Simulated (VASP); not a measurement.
# Ti12SiB24 (a cell with a defect) in VASP: notebook, part 2 of 2

VASP 6.6.1. The steps go on from the part before.

## Step 3: Single point, PBE

Contents of INCAR:

```
SYSTEM = Ti12SiB24
  PREC = Accurate
  ENCUT = 420
  EDIFF = 1E-6
  ISMEAR = 1
  SIGMA = 0.1
  LREAL = Auto
  LASPH = .True.
  NELM = 120
  ALGO = Normal
  ISIF = 2
  LWAVE = .False.
  LCHARG = .False.
  GGA = PE
  NBANDS = 134
  GGA_COMPAT = .False.
```

Contents of KPOINTS:

```
regular mesh
0
Gamma
  1 1 1
  0 0 0
```

Contents of POSCAR:

```
Ti12SiB24
1.0
    6.0635047200      0.0000000600      0.0000000000
   -4.5476286100      7.8767236400      0.0000000000
    0.0000000000      0.0000000000      6.4483601600
Ti B Si
12 24 1
Direct
    0.0160306601      0.0078479253      0.0029351569
    0.0049726534      0.0003272905      0.4938958098
    0.0858147010      0.3848190769     -0.0320787860
   -0.0008968794      0.3276893617      0.5170551354
   -0.0127518616      0.6563292104      0.0018400160
    0.0018023130      0.6671477132      0.4873249885
    0.4123738401     -0.0568858149     -0.0360714721
    0.5091861328      0.0028074656      0.5146215835
    0.4966968769      0.3190342517      0.0076873444
    0.5046679499      0.3316207008      0.4921707444
    0.5159813750      0.6733325804     -0.0025342052
    0.5029036169      0.6627409385      0.4902405215
    0.1726289061      0.2239225546      0.2616346509
    0.3339217046      0.1086511219      0.2600845242
    0.1713510427      0.2222089228      0.7516535544
    0.3358148786      0.1085389861      0.7509549682
    0.1727655961      0.5558363916      0.2548179515
    0.3473907517      0.4483824436      0.2493679852
    0.1746524645      0.5595618872      0.7227641875
    0.3546371023      0.4525839455      0.7306436877
    0.1574827426      0.8831408888      0.2505161904
    0.3320970547      0.7773196101      0.2556626527
    0.1479549597      0.8774294274      0.7283655461
    0.3307857012      0.7702750664      0.7185985028
    0.6635071023      0.2207031010      0.2922324293
    0.8451646069      0.1139335868      0.3036834552
    0.6684356172      0.2187402963      0.7549673426
    0.8387278128      0.1110895794      0.7493658888
    0.6704376030      0.5523674541      0.2517015861
    0.8438431092      0.4460145584      0.2537112437
    0.6736497720      0.5552395155      0.7421113199
    0.8478741873      0.4502967982      0.7449899098
    0.6602202486      0.8894660620      0.2496738279
    0.8341056738      0.7799121773      0.2497140935
    0.6559459691      0.8793313510      0.7416043560
    0.8296462893      0.7751419928      0.7417558422
   -0.2436872561      0.1557657125      0.0429045043
```

Potentials or basis: VASP PAW PBE potentials, release 64 (Ti_sv, B, Si).

Started as:

```console
$ cat potpaw_PBE.64/Ti_sv/POTCAR potpaw_PBE.64/B/POTCAR potpaw_PBE.64/Si/POTCAR > POTCAR
$ mpirun -np 1 vasp_gam > vasp.out
```

OUTCAR:

```text
SYSTEM = Ti12SiB24
   PREC = Accurate
   ENCUT = 420
   EDIFF = 1E-6
   ISMEAR = 1
   LREAL = Auto
   LASPH = .True.
   NELM = 120
   ISIF = 2
   GGA = PE

 ion  position               nearest neighbor table
   1  0.016  0.008  0.003-  16 2.34  15 2.34  14 2.35  21 2.35  13 2.38  28 2.39  34 2.40  33 2.45
                            23 2.48  36 2.49  35 2.53  37 2.54   7 2.76   9 2.87
   2  0.005  0.000  0.494-  26 2.12  23 2.29  14 2.29  13 2.31  21 2.33  34 2.34  36 2.39  33 2.40
                            28 2.40  16 2.40  15 2.41  35 2.43
   3  0.086  0.385  0.968-  20 2.09  37 2.10  19 2.11  15 2.27  18 2.29  17 2.30  32 2.32  11 2.62
                             5 2.82   9 2.85
   4  0.999  0.328  0.517-  26 2.17  19 2.26  28 2.27  25 2.28  32 2.30  15 2.30  27 2.32  20 2.32
                            13 2.39  30 2.44  17 2.47  18 2.52
   5  0.987  0.656  0.002-  29 2.32  32 2.32  30 2.32  31 2.35  34 2.39  21 2.40  17 2.41  36 2.43
                            22 2.44  23 2.48  19 2.51   7 2.60   3 2.82
   6  0.002  0.667  0.487-  23 2.27  24 2.28  21 2.29  22 2.29  30 2.30  29 2.31  19 2.32  17 2.32
                            34 2.34  31 2.38  32 2.38  36 2.40
   7  0.412  0.943  0.964-  23 2.07  37 2.08  24 2.11  16 2.25  21 2.29  22 2.31  35 2.33   5 2.60
                             1 2.76  11 2.83
   8  0.509  0.003  0.515-  26 2.23  25 2.24  24 2.26  35 2.28  28 2.30  27 2.30  16 2.32  23 2.35
                            33 2.40  14 2.40  22 2.44  21 2.51
   9  0.497  0.319  0.008-  14 2.32  16 2.34  27 2.35  13 2.36  15 2.38  18 2.39  30 2.42  29 2.42
                            25 2.47  32 2.51  31 2.53  20 2.54  37 2.66   3 2.85   1 2.87
  10  0.505  0.332  0.492-  25 2.14  13 2.29  14 2.31  20 2.32  29 2.33  18 2.35  30 2.35  31 2.39
                            15 2.42  16 2.42  32 2.43  27 2.44
  11  0.516  0.673  0.997-  35 2.32  36 2.33  34 2.33  33 2.36  18 2.40  29 2.41  31 2.41  22 2.44
                            20 2.45  17 2.45  24 2.50  19 2.52   3 2.62   7 2.83
  12  0.503  0.663  0.490-  20 2.27  19 2.29  24 2.29  18 2.29  17 2.30  29 2.33  34 2.33  22 2.35
                            35 2.35  36 2.36  33 2.37  31 2.38
  13  0.173  0.224  0.262-  26 1.74  14 1.76  18 1.77  10 2.29   2 2.31   9 2.36   1 2.38   4 2.39

  14  0.334  0.109  0.260-  25 1.74  13 1.76  21 1.78   2 2.29  10 2.31   9 2.32   1 2.35   8 2.40
[... 8 lines left out ...]
                             4 2.52
  19  0.175  0.560  0.723-  24 1.66  32 1.72  20 1.79   3 2.11   4 2.26  12 2.29   6 2.32   5 2.51
                            11 2.52
  20  0.355  0.453  0.731-  31 1.68  19 1.79  15 1.82   3 2.09  12 2.27   4 2.32  10 2.32  11 2.45
                             9 2.54
  21  0.157  0.883  0.251-  34 1.70  22 1.75  14 1.78   6 2.29   7 2.29   2 2.33   1 2.35   5 2.40
                             8 2.51
  22  0.332  0.777  0.256-  33 1.72  17 1.75  21 1.75   6 2.29   7 2.31  12 2.35   8 2.44   5 2.44
                            11 2.44
  23  0.148  0.877  0.728-  36 1.67  24 1.81  16 1.83   7 2.07   6 2.27   2 2.29   8 2.35   1 2.48
                             5 2.48
  24  0.331  0.770  0.719-  19 1.66  35 1.71  23 1.81   7 2.11   8 2.26   6 2.28  12 2.29  11 2.50

  25  0.664  0.221  0.292-  14 1.74  30 1.79  26 1.80  37 1.89  10 2.14   8 2.24   4 2.28   9 2.47

  26  0.845  0.114  0.304-  13 1.74  25 1.80  33 1.80  37 1.86   2 2.12   4 2.17   8 2.23
  27  0.668  0.219  0.755-  28 1.74  16 1.75  32 1.83  37 2.09   8 2.30   4 2.32   9 2.35  10 2.44

  28  0.839  0.111  0.749-  27 1.74  15 1.75  35 1.83  37 2.05   4 2.27   8 2.30   1 2.39   2 2.40

  29  0.670  0.552  0.252-  18 1.70  30 1.75  34 1.79   6 2.31   5 2.32  12 2.33  10 2.33  11 2.41
                             9 2.42
  30  0.844  0.446  0.254-  17 1.73  29 1.75  25 1.79   6 2.30   5 2.32  10 2.35   9 2.42   4 2.44

  31  0.674  0.555  0.742-  20 1.68  36 1.73  32 1.74   5 2.35   6 2.38  12 2.38  10 2.39  11 2.41
                             9 2.53
  32  0.848  0.450  0.745-  19 1.72  31 1.74  27 1.83   4 2.30   3 2.32   5 2.32   6 2.38  10 2.43
                             9 2.51
  33  0.660  0.889  0.250-  22 1.72  34 1.78  26 1.80  11 2.36  12 2.37   2 2.40   8 2.40   1 2.45
                            37 2.56
[... 187 lines left out ...]
   ISPIN  =      1    spin polarized calculation?
   LNONCOLLINEAR =      F non collinear calculations
   LSORBIT =      F    spin-orbit coupling
   LASPH  =      T    aspherical Exc in radial PAW
   ENCUT  =  420.0 eV  30.87 Ry    5.56 a.u.  10.13 15.20 10.78*2*pi/ulx,y,z
   NELM   =    120;   NELMIN=  2; NELMDL= -5     # of ELM steps
   EDIFF  = 0.1E-05   stopping-criterion for ELM
   LREAL  =      T    real-space projection
   EDIFFG = 0.1E-04   stopping-criterion for IOM
   NSW    =      0    number of steps for IOM
   IBRION =     -1    ionic relax: 0-MD 1-quasi-New 2-CG
   NFREE  =      0    steps in history (QN), initial steepest desc. (CG)
   ISIF   =      2    stress and relaxation
   ISYM   =      2    0-nonsym 1-usesym 2-fastsym
   POTIM  = 0.5000    time-step for ionic-motion
   TEBEG  =    0.0;   TEEND  =   0.0 temperature during run
   PSTRESS=    0.0 pullay stress
   NELECT =     220.0000    total number of electrons
   NUPDOWN=      -1.0000    fix difference up-down
   EMIN   =  10.00;   EMAX   =-10.00  energy-range for DOS
   EFERMI =   0.00;   METHOD = LEGACY
   ISMEAR =     1;   SIGMA  =   0.10  broadening in eV -4-tet -1-fermi 0-gaus
   EFERMI_NEDOS =   21; number of points for ismear=-14 and -15
   IALGO  =     38    algorithm
   IMIX   =      4    mixing-type and parameters
     AMIX     =   0.40;   BMIX     =  1.00
     AMIX_MAG =   1.60;   BMIX_MAG =  1.00
  volume/ion in A,a.u.               =       8.32        56.17
  Fermi-wavevector in a.u.,A,eV,Ry     =   1.463444  2.765509 29.139177  2.141669
  Thomas-Fermi vector in A             =   2.579538
   LORBIT       =      0    0 simple, 1 ext, 2 COOP (PROOUT), +10 PAW based schemes
   GGA     = PE    functional components
   LHFCALC =     F    Hartree Fock is set to
   AEXX    =    0.0000 exact exchange contribution
   IVDW    =     0    specifies the selected vdW correction
   LEPSILON=     F    determine dielectric tensor
   LRPA    =     F    only Hartree local field effects (RPA)
 non-spin polarized calculation
 Methfessel and Paxton  Order N= 1 SIGMA  =   0.10
  energy-cutoff  :      420.00
  volume of cell :      307.98
 maximum number of plane-waves:      3009
 NGX is ok and might be reduce to    42

 number of electron     219.9999990 magnetization

 Free energy of the ion-electron system (eV)
  ---------------------------------------------------
  ext. energy  EPLUGINS =         0.00000000
  ---------------------------------------------------
  free energy    TOTEN  =      -282.92608989 eV

  energy without entropy =     -282.93890395  energy(sigma->0) =     -282.93036124

 E-fermi :  10.2984     XC(G=0): -12.8979

 val. band max:       10.2233287099   @ k =   0.0000   0.0000   0.0000
 cond. band min:      10.5535566480   @ k =   0.0000   0.0000   0.0000
 fundamental gap:      0.3302279382
 Fermi energy:        10.2984144014

 k-point     1 :       0.0000    0.0000    0.0000
  band No.  band energies     occupation
      1     -46.4627      2.00000
      2     -46.4404      2.00000
      3     -46.4270      2.00000
      4     -46.4033      2.00000
      5     -46.3143      2.00000
      6     -46.2939      2.00000
[... 114 lines left out ...]
    121      12.2097     -0.00000
    122      12.2936     -0.00000
 [bands above 122 left out]

------------------------ aborting loop because EDIFF is reached ----------------------------------------

  FORCE on cell =-STRESS in cart. coord.  units (eV):
  Direction    XX          YY          ZZ          XY          YZ          ZX
  --------------------------------------------------------------------------------------
  -------------------------------------------------------------------------------------
  Total       32.3272649     34.5815006     36.2004922     11.8378633      1.6967413      0.0090588
  in kB      168.1748032    179.9019206    188.3243346     61.5836305      8.8268876      0.0471264
  external PRESSURE =     178.8003528 kB  Pullay stress =       0.0000000 kB

 VOLUME and BASIS-vectors are now :
 -----------------------------------------------------------------------------
  energy-cutoff  :      420.00
  volume of cell :      307.98
      direct lattice vectors                 reciprocal lattice vectors
     6.063504720  0.000000060  0.000000000     0.164921121  0.095217255  0.000000000
    -4.547628610  7.876723640  0.000000000    -0.000000001  0.126956339  0.000000000
     0.000000000  0.000000000  6.448360160     0.000000000  0.000000000  0.155078187

 POSITION                                       TOTAL-FORCE (eV/Angst)
 -----------------------------------------------------------------------------------
      0.06151      0.06182      0.01893        -0.039961     -0.035872      0.008430
      0.02866      0.00258      3.18482        -0.015900     -0.010307      0.010740
     -1.22968      3.03111      6.24150        -0.001574      0.003403      0.004141
      4.56786      2.58112      3.33416         0.003753      0.020192     -0.003288
      3.00144      5.16972      0.01187         0.003325      0.016523      0.008937
     -3.02301      5.25494      3.14245        -0.031819     -0.024412      0.028564
[... 29 lines left out ...]
      1.50551      6.10558      4.78311        -0.007162      0.032379     -0.008551
      3.87754      1.22692      0.27666        -0.018448      0.020683      0.022272
 -----------------------------------------------------------------------------------
    total drift:                                0.006561      0.002781      0.001636

  FREE ENERGIE OF THE ION-ELECTRON SYSTEM (eV)
  ---------------------------------------------------
  free  energy   TOTEN  =      -282.9260898871 eV

  energy  without entropy=     -282.9389039544  energy(sigma->0) =     -282.93036124
```

It took 4.7 min on 1 thread of Intel Xeon 8481C, shared host; peak memory 0.33 GiB.

What came out:

```yaml
Free_energy: -282.9261 eV
Pressure: 17.9 GPa
Largest_force: 0.054 eV/Å
```

Forces in eV/Å, atoms in the order of the input:
```
Ti  -0.040 -0.036  0.008
Ti  -0.016 -0.010  0.011
Ti  -0.002  0.003  0.004
Ti   0.004  0.020 -0.003
Ti   0.003  0.017  0.009
Ti  -0.032 -0.024  0.029
Ti  -0.007 -0.010  0.000
Ti  -0.034 -0.033  0.001
Ti   0.008  0.031  0.004
Ti  -0.020 -0.006  0.005
Ti  -0.026 -0.018  0.030
Ti   0.009  0.015  0.011
B    0.014  0.006 -0.016
B    0.014 -0.009 -0.003
B    0.007 -0.010  0.003
B   -0.007  0.018  0.006
B    0.018 -0.030 -0.007
B   -0.006 -0.006  0.005
B    0.002 -0.005 -0.015
B   -0.008  0.000 -0.005
B    0.014  0.000  0.003
B    0.006  0.031 -0.011
B    0.033  0.004 -0.020
B   -0.014  0.012  0.008
B    0.011 -0.018  0.006
B   -0.001  0.020  0.000
B    0.013  0.006 -0.014
B    0.013 -0.002  0.001
B    0.005 -0.002 -0.022
B    0.015  0.002 -0.008
B    0.022 -0.014 -0.004
B   -0.011 -0.005  0.003
B    0.019 -0.003 -0.027
B    0.003 -0.002 -0.006
B    0.013  0.009  0.001
B   -0.007  0.032 -0.009
Si  -0.018  0.021  0.022
```

Stress tensor (GPa, compression positive):
```
16.82  6.16  0.00
 6.16 17.99  0.88
 0.00  0.88 18.83
```

Levels at points of the mesh, in eV from the Fermi level:
```csv
k point,band 106,band 107,band 108,band 109,band 110,band 111,band 112,band 113,band 114,band 115
"(0.00, 0.00, 0.00)",-0.50,-0.42,-0.35,-0.10,-0.08,0.26,0.54,0.82,0.93,1.23
```

Caveat: the k points lie up to 1.06 Å⁻¹ apart, too coarse for converged energies, forces and pressures.
